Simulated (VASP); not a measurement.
# CoO: single point with r2SCAN

Crystal: CoO.

```
Co O
1.0
     3.19765    0.00000    0.00000
    -1.59882    2.76925    0.00000
     0.00000    0.00000    5.22871
Co O
2 2
Direct
  0.00000 0.00000 0.00347
  0.33333 0.66667 0.50336
  0.00000 0.00000 0.37161
  0.33333 0.66667 0.87156
```

```json
{"Program": "VASP 6.6.1", "Task": "single point", "Functional": "r2SCAN", "Potentials or basis": "VASP PAW PBE potentials, release 64 (Co, O)", "Cutoff": "660 eV", "k mesh": "8 × 8 × 4", "Occupations": "methfessel-paxton, width 0.1 eV", "Spin": "collinear spin", "Starting moments": "[2.46, 2.01, 0.13, 0.21] μB", "Fixed moment": "4.8 μB"}
```

| Item | Value |
| --- | --- |
| Pressure | -5.9 GPa |
| Largest force | 0.534 eV/Å |
| Net moment | 4.80 μB per cell |
| Site moments | Co +2.21; O +0.14 μB |
| Valence electrons inside the program's atomic spheres | Co 7.99; O 5.02 |

Forces on the atoms (eV/Å):
```
Co   0.000  0.000 -0.534
Co   0.000  0.000 -0.523
O    0.000  0.000  0.528
O    0.000  0.000  0.529
```

Stress tensor (GPa, compression positive):
```
-8.44  0.00  0.00
 0.00 -8.44  0.00
 0.00  0.00 -0.87
```

It took 17 min on 1 thread of Intel Xeon 8259CL, on a shared host, peak memory 0.29 GiB.

Caveat: the stress differs along the axes, from -8 to -1 GPa; the PAW data sets were made with another functional, which shifts forces and pressure a little; the total moment is fixed, so each spin has its own Fermi level and the state may be an excited one.
